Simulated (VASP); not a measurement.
# Zn (P6_3/mmc) in VASP: notebook

Zn is run at these levels: PBEsol; tasks: single point, relaxation of volume and atoms at fixed shape.

All numbers are computed with VASP 6.6.1; they aren't measurements. Logs are shortened: lines on timing, memory, paths and dates and some standing lists are left out, and cuts for length are marked.

## Step 1: The cell of the first run

The structure is hexagonal, space group P6_3/mmc (No. 194). The conventional cell has a = 2.604 Å, b = 2.604 Å, c = 4.842 Å, α = 90.00°, β = 90.00°, γ = 120.00°. Zn (site symmetry -6m2) has 12 Zn at 2.60 to 2.85 Å within 3.4 Å.

## Step 2: Single point, PBEsol

Contents of INCAR:

```
SYSTEM = Zn
PREC     = Accurate       ! precision mode
ENCUT    = 500            ! plane-wave cutoff, eV
EDIFF    = 1E-6           ! SCF threshold, eV
ISMEAR   = 0              ! smearing method
SIGMA    = 0.02           ! smearing width, eV
LREAL    = .False.        ! projectors in reciprocal space
LASPH    = .True.         ! aspherical terms in the spheres
NELM     = 120            ! most SCF steps
ALGO     = Normal         ! electronic algorithm
ISIF     = 2              ! what is computed and relaxed
LWAVE    = .False.        ! write WAVECAR
LCHARG   = .False.        ! write CHGCAR
GGA      = PS             ! functional
NBANDS   = 19             ! bands
GGA_COMPAT= .False.
```

Contents of KPOINTS:

```
regular mesh
0
Gamma
  10 10 5
  0 0 0
```

Contents of POSCAR:

```
Zn
1.0
    2.6035652603      0.0000000000      0.0000000000
   -1.3017826302      2.2547536559      0.0000000000
    0.0000000000      0.0000000000      4.8424363606
Zn
2
Direct
    0.3333333333      0.6666666667      0.2500000000
    0.6666666667      0.3333333333      0.7500000000
```

Potentials or basis: VASP PAW PBE potentials, release 64 (Zn).

Run with:

```bash
$ cat potpaw_PBE.64/Zn/POTCAR > POTCAR
$ mpirun -np 1 vasp_std > vasp.out
```

OUTCAR:

```text
SYSTEM = Zn
   PREC = Accurate
   ENCUT = 500
   EDIFF = 1E-6
   ISMEAR = 0
   LREAL = .False.
   LASPH = .True.
   NELM = 120
   ISIF = 2
   GGA = PS

 ion  position               nearest neighbor table
   1  0.333  0.667  0.250-   2 2.85   2 2.85   2 2.85   2 2.85   2 2.85   2 2.85
   2  0.667  0.333  0.750-   1 2.85   1 2.85   1 2.85   1 2.85   1 2.85   1 2.85

  LATTYP: Found a hexagonal cell.
 ALAT       =     2.6035652603
 C/A-ratio  =     1.8599250937

  Lattice vectors:

 A1 = (   2.6035652603,   0.0000000000,   0.0000000000)
 A2 = (  -1.3017826302,   2.2547536559,   0.0000000000)
 A3 = (   0.0000000000,   0.0000000000,   4.8424363606)

Analysis of symmetry for initial positions (statically):
=====================================================================
 Subroutine PRICEL returns:
 Original cell was already a primitive cell.

 Routine SETGRP: Setting up the symmetry group for a
 hexagonal supercell.

 Subroutine GETGRP returns: Found 24 space group operations
 (whereof 12 operations were pure point group operations)
 out of a pool of 24 trial point group operations.

The static configuration has the point symmetry D_3d.
 The point group associated with its full space group is D_6h.

Analysis of symmetry for dynamics (positions and initial velocities):
=====================================================================
 Subroutine PRICEL returns:
 Original cell was already a primitive cell.

 Routine SETGRP: Setting up the symmetry group for a
 hexagonal supercell.

 Subroutine GETGRP returns: Found 24 space group operations
 (whereof 12 operations were pure point group operations)
 out of a pool of 24 trial point group operations.

The dynamic configuration has the point symmetry D_3d.
 The point group associated with its full space group is D_6h.

 Subroutine INISYM returns: Found 24 space group operations
 (whereof 12 operations are pure point group operations),
 and found     1 'primitive' translations

----------------------------------------------------------------------------------------

                                     Primitive cell

  volume of cell :      28.4270

  direct lattice vectors                    reciprocal lattice vectors
     2.603565260  0.000000000  0.000000000     0.384088701  0.221753715  0.000000000
    -1.301782630  2.254753656  0.000000000     0.000000000  0.443507430  0.000000000
     0.000000000  0.000000000  4.842436361     0.000000000  0.000000000  0.206507618

  length of vectors
     2.603565260  2.603565260  4.842436361     0.443507430  0.443507430  0.206507618

  position of ions in fractional coordinates (direct lattice)
     0.333333333  0.666666667  0.250000000
     0.666666667  0.333333333  0.750000000

  ion indices of the primitive-cell ions
   primitive index   ion index
                 1           1
                 2           2

----------------------------------------------------------------------------------------

 KPOINTS: regular mesh

Automatic generation of k-mesh.
 Grid dimensions read from file:
 generate k-points for:   10   10    5

 Generating k-lattice:

  Cartesian coordinates                     Fractional coordinates (reciprocal lattice)
     0.038408870  0.022175372  0.000000000     0.100000000 -0.000000000  0.000000000
     0.000000000  0.044350743  0.000000000     0.000000000  0.100000000  0.000000000
     0.000000000  0.000000000  0.041301524     0.000000000  0.000000000  0.200000000

  Length of vectors
     0.044350743  0.044350743  0.041301524

  Shift w.r.t. Gamma in fractional coordinates (k-lattice)
     0.000000000  0.000000000  0.000000000

 Subroutine IBZKPT returns following result:
 ===========================================

 Found     42 irreducible k-points:

 Following reciprocal coordinates:
            Coordinates               Weight
  0.000000  0.000000  0.000000      1.000000
  0.100000  0.000000  0.000000      6.000000
  0.200000  0.000000  0.000000      6.000000
  0.300000  0.000000  0.000000      6.000000
  0.400000  0.000000  0.000000      6.000000
  0.500000  0.000000  0.000000      3.000000
[... 16 lines left out ...]
  0.300000  0.100000  0.200000     24.000000
  0.400000  0.100000  0.200000     24.000000
 [... further k-points ...]
   k-points           NKPTS =     42   k-points in BZ     NKDIM =     42   number of bands    NBANDS=     19
   number of dos      NEDOS =    301   number of ions     NIONS =      2
   total plane-waves  NPLWV =  14400
   dimension x,y,z NGX =    20 NGY =   20 NGZ =   36
   dimension x,y,z NGXF=    40 NGYF=   40 NGZF=   72
   ions per type =               2
   NGX,Y,Z   is equivalent  to a cutoff of  12.77, 12.77, 12.36 a.u.
   NGXF,Y,Z  is equivalent  to a cutoff of  25.54, 25.54, 24.72 a.u.
 SYSTEM =  Zn
   PREC   = accura    normal or accurate (medium, high low for compatibility)
   ISTART =      0    job   : 0-new  1-cont  2-samecut
   ICHARG =      2    charge: 1-file 2-atom 10-const
   ISPIN  =      1    spin polarized calculation?
   LNONCOLLINEAR =      F non collinear calculations
   LSORBIT =      F    spin-orbit coupling
   LASPH  =      T    aspherical Exc in radial PAW
   ENCUT  =  500.0 eV  36.75 Ry    6.06 a.u.   4.75  4.75  8.83*2*pi/ulx,y,z
   NELM   =    120;   NELMIN=  2; NELMDL= -5     # of ELM steps
   EDIFF  = 0.1E-05   stopping-criterion for ELM
   LREAL  =      F    real-space projection
   EDIFFG = 0.1E-04   stopping-criterion for IOM
   NSW    =      0    number of steps for IOM
   IBRION =     -1    ionic relax: 0-MD 1-quasi-New 2-CG
   NFREE  =      0    steps in history (QN), initial steepest desc. (CG)
   ISIF   =      2    stress and relaxation
   ISYM   =      2    0-nonsym 1-usesym 2-fastsym
   POTIM  = 0.5000    time-step for ionic-motion
   TEBEG  =    0.0;   TEEND  =   0.0 temperature during run
   PSTRESS=    0.0 pullay stress
   NELECT =      24.0000    total number of electrons
   NUPDOWN=      -1.0000    fix difference up-down
   EMIN   =  10.00;   EMAX   =-10.00  energy-range for DOS
   EFERMI =   0.00;   METHOD = LEGACY
   ISMEAR =     0;   SIGMA  =   0.02  broadening in eV -4-tet -1-fermi 0-gaus
   EFERMI_NEDOS =   21; number of points for ismear=-14 and -15
   IALGO  =     38    algorithm
   IMIX   =      4    mixing-type and parameters
     AMIX     =   0.40;   BMIX     =  1.00
     AMIX_MAG =   1.60;   BMIX_MAG =  1.00
  volume/ion in A,a.u.               =      14.21        95.92
  Fermi-wavevector in a.u.,A,eV,Ry     =   1.547277  2.923930 32.573249  2.394066
  Thomas-Fermi vector in A             =   2.652393
   LORBIT       =      0    0 simple, 1 ext, 2 COOP (PROOUT), +10 PAW based schemes
   GGA     = PS    functional components
   LHFCALC =     F    Hartree Fock is set to
   AEXX    =    0.0000 exact exchange contribution
   IVDW    =     0    specifies the selected vdW correction
   LEPSILON=     F    determine dielectric tensor
   LRPA    =     F    only Hartree local field effects (RPA)
 non-spin polarized calculation
 Gauss-broadening in eV      SIGMA  =   0.02
  energy-cutoff  :      500.00
  volume of cell :       28.43
 maximum number of plane-waves:       737
 NGX is ok and might be reduce to    20

 number of electron      24.0000030 magnetization

 Free energy of the ion-electron system (eV)
  ---------------------------------------------------
  ext. energy  EPLUGINS =         0.00000000
  ---------------------------------------------------
  free energy    TOTEN  =        -3.18466211 eV

  energy without entropy =       -3.18443935  energy(sigma->0) =       -3.18455073

 E-fermi :   3.2105     XC(G=0): -12.0600

 val. band max:        3.2007769138   @ k =   0.1000   0.0000   0.2000
 cond. band min:       3.4190369330   @ k =   0.4000   0.0000   0.0000
 fundamental gap:      0.2182600192
 Fermi energy:         3.2105234781

 k-point     1 :       0.0000    0.0000    0.0000
  band No.  band energies     occupation
      1      -7.5354      2.00000
      2      -5.4834      2.00000
      3      -4.6666      2.00000
      4      -4.3990      2.00000
      5      -4.3990      2.00000
      6      -4.3418      2.00000
[... 11 lines left out ...]
     18      23.2864      0.00000
     19      23.4316      0.00000

 k-point     2 :       0.1000    0.0000    0.0000
  band No.  band energies     occupation
      1      -7.2257      2.00000
      2      -5.3432      2.00000
      3      -4.6353      2.00000
      4      -4.4295      2.00000
      5      -4.3738      2.00000
      6      -4.3213      2.00000
[... 11 lines left out ...]
     18      21.8215      0.00000
     19      23.9208      0.00000

 k-point     3 :       0.2000    0.0000    0.0000
  band No.  band energies     occupation
      1      -6.3504      2.00000
      2      -5.0671      2.00000
      3      -4.5936      2.00000
      4      -4.4896      2.00000
      5      -4.3857      2.00000
      6      -4.3001      2.00000
[... 11 lines left out ...]
     18      20.0497      0.00000
     19      20.1518      0.00000

 k-point     4 :       0.3000    0.0000    0.0000
  band No.  band energies     occupation
      1      -5.3757      2.00000
      2      -5.0455      2.00000
      3      -4.7120      2.00000
      4      -4.4639      2.00000
      5      -4.3032      2.00000
      6      -4.2538      2.00000
[... 407 lines left out ...]
     18      17.6744      0.00000
     19      20.4325      0.00000

 k-point    23 :       0.3000    0.1000    0.2000
  band No.  band energies     occupation
      1      -5.1023      2.00000
      2      -5.0046      2.00000
      3      -4.7674      2.00000
      4      -4.6072      2.00000
      5      -4.3042      2.00000
      6      -4.1477      2.00000
[... 11 lines left out ...]
     18      16.4807      0.00000
     19      19.0123      0.00000

 k-point    24 :       0.4000    0.1000    0.2000
  band No.  band energies     occupation
      1      -5.1390      2.00000
      2      -5.1167      2.00000
      3      -4.8467      2.00000
      4      -4.6056      2.00000
      5      -4.2783      2.00000
      6      -4.0988      2.00000
[... 11 lines left out ...]
     18      15.8364      0.00000
     19      20.2389      0.00000

 [... further k-points ...]

------------------------ aborting loop because EDIFF is reached ----------------------------------------

  FORCE on cell =-STRESS in cart. coord.  units (eV):
  Direction    XX          YY          ZZ          XY          YZ          ZX
  --------------------------------------------------------------------------------------
  -------------------------------------------------------------------------------------
  Total        0.0977109      0.0977109      0.0421420     -0.0000000     -0.0000000      0.0000000
  in kB        5.5070899      5.5070899      2.3751678     -0.0000000     -0.0000000      0.0000000
  external PRESSURE =       4.4631159 kB  Pullay stress =       0.0000000 kB

 VOLUME and BASIS-vectors are now :
 -----------------------------------------------------------------------------
  energy-cutoff  :      500.00
  volume of cell :       28.43
      direct lattice vectors                 reciprocal lattice vectors
     2.603565260  0.000000000  0.000000000     0.384088701  0.221753715  0.000000000
    -1.301782630  2.254753656  0.000000000     0.000000000  0.443507430  0.000000000
     0.000000000  0.000000000  4.842436361     0.000000000  0.000000000  0.206507618

 POSITION                                       TOTAL-FORCE (eV/Angst)
 -----------------------------------------------------------------------------------
     -0.00000      1.50317      1.21061         0.000000      0.000000      0.000000
      1.30178      0.75158      3.63183        -0.000000      0.000000      0.000000
 -----------------------------------------------------------------------------------
    total drift:                               -0.000000      0.000000      0.000000

  FREE ENERGIE OF THE ION-ELECTRON SYSTEM (eV)
  ---------------------------------------------------
  free  energy   TOTEN  =        -3.1846621122 eV

  energy  without entropy=       -3.1844393538  energy(sigma->0) =       -3.18455073
```

Run time: 17 s. Hardware: 1 thread of Intel Xeon 8481C, shared host; peak memory 0.14 GiB.

What came out:

- Free energy: -3.1847 eV
- Pressure: 0.4 GPa
- Band gap on the k mesh: zero (bands 12 and 13 overlap by 4.11 eV)

Caveat: the PAW data sets were made with another functional, which shifts forces and pressure a little.

## Step 3: Relaxation of volume and atoms at fixed shape, PBEsol

This run uses another cell than the first one, of 15.33 Å³/atom.

Contents of INCAR:

```
SYSTEM = Zn
  PREC = Accurate
  ENCUT = 500
  EDIFF = 1E-7
  ISMEAR = 0
  SIGMA = 0.02
  LREAL = .FALSE.
  LASPH = .TRUE.
  NELM = 120
  ALGO = Normal
  ISIF = 8
  LWAVE = .FALSE.
  LCHARG = .FALSE.
  GGA = PS
  IBRION = 2
  NSW = 80
  EDIFFG = -0.03
  GGA_COMPAT = .FALSE.
  NELMIN = 4
```

Contents of KPOINTS:

```
regular mesh
0
G
  10 10 5
  0 0 0
```

Contents of POSCAR:

```
Zn
1.0
    2.6700000000      0.0000000000      0.0000000000
   -1.3350000000      2.3122878281      0.0000000000
    0.0000000000      0.0000000000      4.9660000000
Zn
2
Direct
    0.3333333333      0.6666666667      0.2500000000
    0.6666666667      0.3333333333      0.7500000000
```

Potentials or basis: VASP PAW PBE potentials, release 64 (Zn).

Run with:

```bash
$ cat potpaw_PBE.64/Zn/POTCAR > POTCAR
$ mpirun -np 1 vasp_std > vasp.out
```

Wall time 48 s (1 thread of Intel Xeon 8481C, shared host); peak memory 0.15 GiB.

Results (log left out):

| Property | Result |
| --- | --- |
| Free energy | -3.1850 eV |
| Relaxed volume | 14.28 Å³/atom |
| Relaxed cell | a = 2.607 Å, b = 2.607 Å, c = 4.850 Å, α = 90.00°, β = 90.00°, γ = 120.00° |
| Space group after relaxing (to 0.1 Å) | P6_3/mmc (No. 194) |
| Energy gained by relaxing | 19.4 meV/atom |
| Ionic steps | 3 |
| Pressure after relaxing | 0.0 GPa |
| Band gap on the k mesh | zero (bands 12 and 13 overlap by 4.12 eV) |

Stress tensor (GPa, compression positive):
```
 0.08  0.00  0.00
 0.00  0.08  0.00
 0.00  0.00 -0.09
```

The path:
| step | energy change (eV) | largest force (eV/Å) | pressure (GPa) | volume (Å³) |
| --- | --- | --- | --- | --- |
| 1 | 0.0000 | 0.0000 | -5.49 | 30.66 |
| 2 | -0.0384 | 0.0000 | 0.55 | 28.39 |
| 3 | -0.0387 | 0.0000 | 0.03 | 28.55 |

Final structure:
```
Zn
1.0
     2.60740    0.00000    0.00000
    -1.30370    2.25807    0.00000
     0.00000    0.00000    4.84956
Zn
2
Direct
  0.33333 0.66667 0.25000
  0.66667 0.33333 0.75000
```

Levels at points of the mesh, in eV from the Fermi level:
```tsv
k point	band 9	band 10	band 11	band 12	band 13	band 14	band 15	band 16
(0.00, 0.00, 0.00)	-7.17	-6.93	-6.93	-3.76	-2.78	14.35	18.08	18.51
(0.50, 0.00, 0.00)	-6.73	-6.71	-2.82	-1.97	2.99	3.82	4.69	6.08
```

Caveat: the PAW data sets were made with another functional, which shifts forces and pressure a little.

The gap in the log of VASP goes by the Fermi energy; the results here count the filled bands.